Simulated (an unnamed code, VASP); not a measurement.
One calculation of GaP, two programs

```
CELL_PARAMETERS angstrom
0.00000 2.70565 2.70565
2.71924 -0.01360 2.71924
2.71924 2.71924 -0.01360
ATOMIC_POSITIONS crystal
Ga 0.00000 0.00000 0.00000
P 0.75000 0.75000 0.75000
```

Change from the starting cell: strain e4 = -0.01, atoms carried along.

Alike in both runs: task single point; functional PBEsol; k mesh 10 × 10 × 10; occupations gaussian, width 0.05 eV; no spin polarisation.

```csv
,VASP,unnamed code
version,VASP 6.6.1,unnamed code
potentials or method,"VASP PAW PBE potentials, release 64 (Ga_d, P), cutoff 520 eV","scalar-relativistic, plane waves, PAW"
valence electrons in the cell,18,18
```

|  | VASP | unnamed code | unnamed code less VASP |
| --- | --- | --- | --- |
| gap on the k mesh at the Fermi level (eV) | 1.45 | 1.45 | -0.001 |
| least direct gap on the mesh (eV) | 1.79 | 1.78 | -0.007 |
| pressure (GPa) | -0.1 | 0.0 | +0.09 |
| traceless stress, the component that is largest in VASP (GPa) | 0.91 | 0.91 | +0.005 |
| rms of the force components (eV/Å) | 0.044 | 0.045 | +0.0008 |

VASP's potentials were made for PBE, not for PBEsol. Atom by atom the forces differ by 0.001 eV/Å (rms over components). With one functional, cell and mesh, what is left measures potentials, basis and numerics.
